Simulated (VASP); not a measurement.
LuSnAs: single point with r2SCAN

LuSnAs:

```
CELL_PARAMETERS angstrom
0.00298 3.32615 3.31730
3.33701 0.01221 3.30807
3.38228 3.36219 -0.03305
ATOMIC_POSITIONS crystal
Sn 0.02050 0.02070 0.89444
Lu 0.50455 0.52963 0.50162
As 0.18998 0.25334 0.29206
```

- Program: VASP 6.6.1
- Task: single point
- Functional: r2SCAN
- Potentials or basis: VASP PAW PBE potentials, release 64 (Sn_d, Lu, As)
- Cutoff: 520 eV
- k mesh: 5 × 5 × 5, shifted
- Occupations: fermi-dirac, width 0.1181 eV
- Spin: no spin polarisation

* Pressure: 11.4 GPa
* Largest force: 3.727 eV/Å
* Band gap on the k mesh: zero (bands 22 and 23 overlap by 0.18 eV)
* Valence electrons inside the program's atomic spheres: Sn 12.50; Lu 23.15; As 2.96

Forces in eV/Å, atoms in the order of the input:
```
Sn   2.390  2.441 -1.489
Lu  -0.343 -0.927 -1.076
As  -2.046 -1.514  2.565
```

Stress tensor (GPa, compression positive):
```
13.96 -1.66 -6.44
-1.66 11.88 -3.66
-6.44 -3.66  8.22
```

Levels at points of the mesh, in eV from the Fermi level:
```csv
k point,band 20,band 21,band 22,band 23,band 24,band 25
"(0.50, 0.00, 0.50)",-3.83,-2.60,-1.14,1.92,2.11,2.63
```

Wall time 5 min on 1 thread of Intel(R) Xeon(R) Platinum 8488C (Sapphire Rapids) (shared host), peak memory 0.33 GiB.

Caveat: the cell stands under pressure; the PAW data sets were made with another functional, which shifts forces and pressure a little; spin-orbit coupling is left out, which moves the levels of the heavy elements; tetrahedron occupations give inexact forces and stress in metals.
